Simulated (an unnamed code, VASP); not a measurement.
# One calculation of MgSe, two programs

```xyz
2
Lattice="-0.0256 2.9781 3.0038 2.9781 -0.0256 3.0038 2.9525 2.9525 0.0000" Properties=species:S:1:pos:R:3 pbc="T T T"
Mg    0.0000    0.0000   -0.0090
Se    1.4762    1.4762    1.5109
```

Change from the starting cell: strained cell.

Alike in both runs: functional r2SCAN; k mesh 6 × 6 × 6; occupations gaussian, width 0.02 eV; no spin polarisation.

The unnamed code relaxed the structure, and its values are those at the end. VASP's run is a single point on that final structure, the one shown.

```csv
,VASP,unnamed code
version,VASP 6.6.1,unnamed code
potentials or method,"VASP PAW PBE potentials, release 64 (Mg, Se)","scalar-relativistic, plane waves, PAW"
plane-wave cutoff (eV),660,500
valence electrons in the cell,8,26
```

```tsv
	VASP	unnamed code	unnamed code less VASP
gap on the k mesh at the Fermi level (eV)	3.19	3.21	+0.018
least direct gap on the mesh (eV)	3.19	3.21	+0.018
pressure (GPa)	-0.8	-0.6	+0.23
```

VASP's potentials were made for PBE, not for r2SCAN. VASP's potentials hold 8 valence electrons a cell and the unnamed code's 26, so a difference there can come from the potentials and not from the codes. The unnamed code's warnings: stress scf threshold loose.

How long it took:

|  | unnamed code | VASP |
| --- | --- | --- |
| wall time | 9.9 s | not given |
| run on | 3 threads | 1 core |
| processor | Intel Xeon at 2.3 GHz | Intel Xeon 8259CL |
| launch command | `dft run input.yaml --threads 3 --pin off --max-ram 6144MiB --backend cpu --events-out ev --progress --plain --runs-dir out` | `mpirun -np 1 vasp_std > vasp.out` |

Each run was timed once on a host shared with other jobs, which can slow it. The unnamed code's time covers its whole relaxation, of 2 steps. The unnamed code was a development build. These times show the scale of the cost.
